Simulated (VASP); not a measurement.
Here is a VASP 6.6.1 calculation.

File INCAR:

```
PREC     = Accurate       # precision mode
ENCUT    = 600            # plane-wave cutoff, eV
EDIFF    = 1E-6           # SCF threshold, eV
ISMEAR   = -4             # smearing method
SIGMA    = 0.1            # smearing width, eV
LREAL    = False          # projectors in reciprocal space
LASPH    = True           # aspherical terms in the spheres
NELM     = 120            # most SCF steps
ALGO     = Normal         # electronic algorithm
ISIF     = 2              # what is computed and relaxed
LWAVE    = False          # write WAVECAR
LCHARG   = True           # write CHGCAR
GGA      = PS             # functional
IVDW     = 12             # dispersion correction
LELF     = True           # ELF
LVHAR    = True         
NBANDS   = 23             # bands
GGA_COMPAT= False
```

KPOINTS

```
Automatic mesh
0
Gamma
  6 6 6
```

POSCAR

```
Cu2Ni
1.0
    0.0000000000      2.6155270000      2.6155270000
    2.6155270000      0.0000000000      2.6155270000
    2.6155270000      2.6155270000      0.0000000000
Ni Cu
1 2
Direct
    0.0000000000      0.0000000000      0.0000000000
    0.2500000000      0.2500000000      0.2500000000
    0.7500000000      0.7500000000      0.7500000000
```

Potentials or basis: VASP PAW PBE potentials, release 64 (Ni, Cu).

Run with:

```console
$ cat potpaw_PBE.64/Ni/POTCAR potpaw_PBE.64/Cu/POTCAR > POTCAR
$ mpirun -np 1 vasp_std > vasp.out
```

Predict the pressure.

9.5 GPa.

Estimate the band gap on the k mesh.

zero (bands 16 and 17 overlap by 0.26 eV).

What does it give for the dispersion energy per atom?

-0.469 eV.

Caveat: three body term missing; the cell stands under pressure; the PAW data sets were made with another functional, which shifts forces and pressure a little; tetrahedron occupations give inexact forces and stress in metals. Spin polarisation is off, so any magnetic state and its effect on volume and gap are missing.

Timing: the PBEsol+D3(BJ) single point behind this (3 atoms in its input) took 22 s (wall time) on one MPI rank of Intel Xeon 8481C. The host was shared with other jobs, which can slow a run.
